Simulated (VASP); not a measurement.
Set up this calculation in VASP 6.6.1, as the native input.

```
Task                   : relaxation of cell and atoms
Functional             : PBE
Dispersion             : D3(BJ)
Potentials or basis    : VASP PAW PBE potentials, release 64 (Li_sv, H, Se)
Cutoff                 : 750 eV
k mesh                 : 6 × 6 × 6
Occupations            : gaussian, width 0.02 eV
Spin                   : no spin polarisation
Dipole correction      : no
Further INCAR settings : ALGO = Normal; EDIFF = 1e-07; IBRION = 2; EDIFFG = -0.002; NSW = 100; ISIF = 3
```

The structure of Li3HSe lies in POSCAR:

```
Li3HSe
1.0
    3.9744000000      0.0000000000      0.0000000000
    0.0000000000      3.9744000000      0.0000000000
    0.0000000000      0.0000000000      3.9744000000
Li H Se
3 1 1
Direct
    0.0000000000      0.5000000000      0.5000000000
    0.5000000000      0.0000000000      0.5000000000
    0.5000000000      0.5000000000      0.0000000000
    0.5000000000      0.5000000000      0.5000000000
    0.0000000000      0.0000000000      0.0000000000
```

One way to write it, as run:

INCAR

```
SYSTEM = Li3HSe
PREC = Accurate ; ENCUT = 750
EDIFF = 1E-7 ; ISMEAR = 0
SIGMA = 0.02 ; LREAL = .False.
LASPH = .True. ; NELM = 120
ALGO = Normal ; ISIF = 3
LWAVE = .False. ; LCHARG = .False.
GGA = PE ; IVDW = 12
IBRION = 2 ; NSW = 100
EDIFFG = -0.002 ; GGA_COMPAT = .False.
NELMIN = 4
```

KPOINTS

```
Automatic mesh
0
Gamma
  6 6 6
  0 0 0
```

Potentials or basis: VASP PAW PBE potentials, release 64 (Li_sv, H, Se).

Command:

```sh
$ cat potpaw_PBE.64/Li_sv/POTCAR potpaw_PBE.64/H/POTCAR potpaw_PBE.64/Se/POTCAR > POTCAR
$ mpirun -np 1 vasp_std > vasp.out
```

Results of the run:

The relaxed volume is 11.21 Å³/atom. The relaxed cell is a = 3.827 Å, b = 3.827 Å, c = 3.827 Å, α = 90.00°, β = 90.00°, γ = 90.00°, the space group after relaxing (to 0.1 Å) is Pm-3m (No. 221) and the energy gained by relaxing is 19.7 meV/atom. The ionic steps are 18, the pressure after relaxing is 0.0 GPa and the band gap on the k mesh is 3.80 eV (least direct gap 4.41 eV). The dispersion energy per atom is -0.281 eV.

Wall time 2.4 min on 1 thread of Intel(R) Xeon(R) Processor (Emerald Rapids), with other jobs on the host, peak memory 0.24 GiB.
